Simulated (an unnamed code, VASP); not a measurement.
# Be2C: VASP beside the unnamed code

INCAR

```
AGGAC = 1.0 ; AGGAX = 1.0
ALDAC = 0.0 ; ALDAX = 1.0
ALGO = Normal ; EDIFF = 1E-6
ENCUT = 600 ; GGA = B5
GGA_COMPAT = False ; ISIF = 2
ISMEAR = -1 ; LASPH = True
LCHARG = False ; LREAL = False
LWAVE = False ; NBANDS = 11
NELM = 120 ; PREC = Accurate
SIGMA = 0.1
```

KPOINTS

```
k-points
0
Gamma
  11 11 11
```

File POSCAR:

```
Be2C
1.0
    0.0000000000      2.1650000000      2.1650000000
    2.1650000000      0.0000000000      2.1650000000
    2.1650000000      2.1650000000      0.0000000000
C Be
1 2
Direct
    0.0000000000      0.0000000000      0.0000000000
    0.7500000000      0.7500000000      0.7500000000
    0.2500000000      0.2500000000      0.2500000000
```

The input input.yaml:

```yaml
crystal:
  lattice:
    - [0.0, 2.165, 2.165]
    - [2.165, 0.0, 2.165]
    - [2.165, 2.165, 0.0]
  atoms:
    - { symbol: C, position: [0.0, 0.0, 0.0] }
    - { symbol: Be, position: [0.75, 0.75, 0.75] }
    - { symbol: Be, position: [0.25, 0.25, 0.25] }
hamiltonian:
  xc: blyp
  pseudopotentials: { kind: paw }
kpoints:
  mp_grid: { grid: [11, 11, 11] }
  band_path:
    path:
      - [[0.0, 0.0, 0.0], [0.5, 0.0, 0.5], [0.5, 0.25, 0.75], [0.375, 0.375, 0.75], [0.0, 0.0, 0.0], [0.5, 0.5, 0.5], [0.625, 0.25, 0.625], [0.5, 0.25, 0.75], [0.5, 0.5, 0.5], [0.375, 0.375, 0.75]]
      - [[0.625, 0.25, 0.625], [0.5, 0.0, 0.5]]
    npoints: 14
scf:
  occupations: { method: fermi_dirac, width: 0.1 }
  n_extra_bands: 7
output:
  forces: true
  stress: true
  eigenvalues: true
  fatbands: false
  write_density: true
  write_potential: true
  elf: true
  volumetric_format: npy
```

Alike in both runs: functional BLYP; k mesh 11 × 11 × 11; occupations fermi-dirac, width 0.1 eV; no spin polarisation.

|  | VASP | unnamed code |
| --- | --- | --- |
| version | VASP 6.6.1 | unnamed code |
| potentials or method | VASP PAW PBE potentials, release 64 (C, Be) | unnamed-code PAW |
| plane-wave cutoff (eV) | 600 | 420 |
| valence electrons in the cell | 8 | 8 |
| task | single point | band structure |

The unnamed code gave:

* gap on the k mesh at the Fermi level (eV): 1.68
* least direct gap on the mesh (eV): 4.24
* pressure (GPa): 2.2

Problem. Which values does VASP return?

Solution. gap on the k mesh at the Fermi level (eV): 1.70; least direct gap on the mesh (eV): 4.25; pressure (GPa): 1.9.

VASP's potentials were made for PBE, not for BLYP.

Noted on the unnamed code's run: the k mesh misses the band edges, so the gap on the mesh is wider than the one along the path.

Time and hardware:

|  | VASP | unnamed code |
| --- | --- | --- |
| wall time | not given | 1.6 s |
| run on | 1 core | 1 thread |
| processor | AMD EPYC 7R13 (Zen 3) | Intel Xeon at 2.3 GHz |
| launch command | `mpirun -np 1 vasp_std > vasp.out` | `dft run input.yaml --threads 1 --pin off --max-ram 3584MiB --backend cpu --events-out ev --progress --plain --runs-dir out` |

Each time is that of a single run on a shared host, so it is rough. A time includes anything else that the run computed. The unnamed code was a development build. These times show the scale of the cost.
